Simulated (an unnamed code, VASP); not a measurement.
**Two plane-wave programs on SnO2**

Contents of INCAR:

```
ALGO     = Normal         # electronic algorithm
EDIFF    = 1E-6           # SCF threshold, eV
EDIFFG   = -0.05          # ionic threshold
ENCUT    = 600            # plane-wave cutoff, eV
GGA      = PE             # functional
IBRION   = 2              # ionic algorithm
ISIF     = 3              # what is computed and relaxed
ISMEAR   = 0              # smearing method
LASPH    = True           # aspherical terms in the spheres
LCHARG   = False          # write CHGCAR
LREAL    = False          # projectors in reciprocal space
LWAVE    = False          # write WAVECAR
NELM     = 100            # most SCF steps
NSW      = 80             # ionic steps
PREC     = Accurate       # precision mode
SIGMA    = 0.1            # smearing width, eV
```

Contents of KPOINTS:

```
k-points
0
Gamma
  6 6 4
```

Contents of POSCAR:

```
SnO2
1.0
    3.3299038955      0.0000000000      0.0000000000
    0.0000000000      3.3299038955      0.0000000000
    0.0000000000      0.0000000000      4.8632137563
Sn O
2 4
Direct
    0.5000000000      0.5000000000      0.5000000000
    0.0000000000      0.0000000000      0.0000000000
    0.0000000000      0.5000000000      0.6932521125
    0.5000000000      0.0000000000      0.8067478875
    0.5000000000      0.0000000000      0.3067478875
    0.0000000000      0.5000000000      0.1932521125
```

Input for the unnamed code:

```yaml
crystal:
  lattice:
    - [3.3299038955, 0.0, 0.0]
    - [0.0, 3.3299038955, 0.0]
    - [0.0, 0.0, 4.8632137563]
  atoms:
    - { symbol: Sn, position: [0.5, 0.5, 0.5] }
    - { symbol: Sn, position: [0.0, 0.0, 0.0] }
    - { symbol: O, position: [0.0, 0.5, 0.6932521125] }
    - { symbol: O, position: [0.5, 0.0, 0.8067478875] }
    - { symbol: O, position: [0.5, 0.0, 0.3067478875] }
    - { symbol: O, position: [0.0, 0.5, 0.1932521125] }
basis:
  ecutwfc: 420
kpoints:
  mp_grid: { grid: [6, 6, 4] }
hamiltonian:
  xc: pbe
scf:
  occupations: { method: gaussian, width: 0.1 }
output:
  forces: true
  stress: true
  eigenvalues: true
relax:
  adjacent_minimum: "off"
  f_tol: 0.05
  max_steps: 60
  cell: { stress_tol: 0.5 }
```

Alike in both runs: task relaxation of cell and atoms; functional PBE; k mesh 6 × 6 × 4; occupations gaussian, width 0.1 eV; no spin polarisation.

|  | VASP | unnamed code |
| --- | --- | --- |
| version | VASP 6.6.1 | unnamed code |
| potentials or method | VASP PAW PBE potentials, release 64 (Sn_d, O) | scalar-relativistic, plane waves, PAW |
| plane-wave cutoff (eV) | 600 | 420 |
| valence electrons in the cell | 52 | 52 |

```csv
,VASP,unnamed code,unnamed code less VASP
"gap on the k mesh at the Fermi level, each at its own relaxed structure (eV)",0.73,0.78,+0.047
relaxed volume (Å³/atom),11.86,11.91,+0.049
relaxed length of the cell vector where the two differ most in proportion (Å),5.495,5.533,+0.0387
```

Noted on VASP's run: the volume moved by over 15 %.

Time and hardware:

- unnamed code: 37 s of wall time on 1 thread of an Intel Xeon Platinum 8259CL (Skylake/Cascade Lake), started by `dft run input.yaml --threads 1 --pin off --max-ram 2560MiB --backend cpu --events-out ev --progress --plain --runs-dir out`.

Each run was timed once on a host shared with other jobs, which can slow it. The unnamed code's time covers its whole relaxation, of 10 steps. The unnamed code was a development build.
